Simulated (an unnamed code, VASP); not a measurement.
**Two plane-wave programs on BaZrO3**

```
Ba Zr O
1.0
     4.23325    0.00000    0.00000
     0.00000    4.23325    0.00000
     0.00000    0.00000    4.10875
Ba Zr O
1 1 3
Direct
  0.00000 0.00000 0.00000
  0.50000 0.50000 0.50000
  0.00000 0.50000 0.50000
  0.50000 0.00000 0.50000
  0.50000 0.50000 0.00000
```

Alike in both runs: task single point; functional PBE; k mesh 6 × 6 × 6; occupations gaussian, width 0.05 eV; no spin polarisation.

|  | VASP | unnamed code |
| --- | --- | --- |
| version | VASP 6.6.1 | unnamed code |
| potentials or method | VASP PAW PBE potentials, release 64 (Ba_sv, Zr_sv, O_h), cutoff 1340 eV | plane waves, PAW |
| valence electrons in the cell | 40 | 40 |

|  | VASP | unnamed code | unnamed code less VASP |
| --- | --- | --- | --- |
| pressure (GPa) | 5.2 | 4.3 | -0.91 |
| traceless stress, the component that is largest in VASP (GPa) | 5.02 | 4.94 | -0.086 |

Neither program's run includes spin-orbit coupling.
